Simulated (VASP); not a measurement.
Set up this calculation in VASP 6.6.1, as the native input.

```yaml
Task: single point
Functional: PBE
Potentials_or_basis: VASP PAW PBE potentials, release 64 (Cd_sv_GW, O)
Cutoff: 700 eV
k_mesh: 7 × 7 × 7
Occupations: fermi-dirac, width 0.1 eV
Spin: no spin polarisation
Dipole_correction: no
Further_INCAR_settings: ALGO = Normal; EDIFF = 1e-06; NBANDS = 69
```

The structure of Cd2O3 lies in POSCAR:

```
Cd2O3
1.0
    2.6753740000      4.6338830000      0.0000000000
   -2.6753740000      4.6338830000      0.0000000000
    0.0000000000     -3.0892550000      4.7165680000
Cd O
4 6
Direct
    0.3573100000      0.3573100000      0.0719300000
    0.1426900000      0.1426900000      0.4280700000
    0.6426900000      0.6426900000      0.9280700000
    0.8573100000      0.8573100000      0.5719300000
    0.5480000000      0.9520000000      0.7500000000
    0.2500000000      0.5480000000      0.7500000000
    0.9520000000      0.2500000000      0.7500000000
    0.4520000000      0.0480000000      0.2500000000
    0.7500000000      0.4520000000      0.2500000000
    0.0480000000      0.7500000000      0.2500000000
```

One way to write it, as run:

INCAR

```
SYSTEM = Cd2O3
PREC     = Accurate       ! precision mode
ENCUT    = 700            ! plane-wave cutoff, eV
EDIFF    = 1E-6           ! SCF threshold, eV
ISMEAR   = -1             ! smearing method
SIGMA    = 0.1            ! smearing width, eV
LREAL    = .FALSE.        ! projectors in reciprocal space
LASPH    = .TRUE.         ! aspherical terms in the spheres
NELM     = 120            ! most SCF steps
ALGO     = Normal         ! electronic algorithm
ISIF     = 2              ! what is computed and relaxed
LWAVE    = .FALSE.        ! write WAVECAR
LCHARG   = .TRUE.         ! write CHGCAR
GGA      = PE             ! functional
LELF     = .TRUE.         ! ELF
LVHAR    = .TRUE.       
NBANDS   = 69             ! bands
GGA_COMPAT= .FALSE.
```

KPOINTS

```
Automatic mesh
0
G
  7 7 7
  0 0 0
```

Potentials or basis: VASP PAW PBE potentials, release 64 (Cd_sv_GW, O).

Command:

```console
$ cat potpaw_PBE.64/Cd_sv_GW/POTCAR potpaw_PBE.64/O/POTCAR > POTCAR
$ mpirun -np 1 vasp_std > vasp.out
```

It gave:

* Pressure: 29.4 GPa
* Largest force: 0.370 eV/Å
* Band gap on the k mesh: zero (bands 58 and 59 overlap by 0.26 eV)

Caveat: the stress differs along the axes, from 25 to 32 GPa; semilocal functionals underestimate gaps, and a narrow one can read as zero.

Wall time 10 min on 1 thread of Intel(R) Xeon(R) 6975P-C (Granite Rapids) (shared host), peak memory 0.59 GiB.
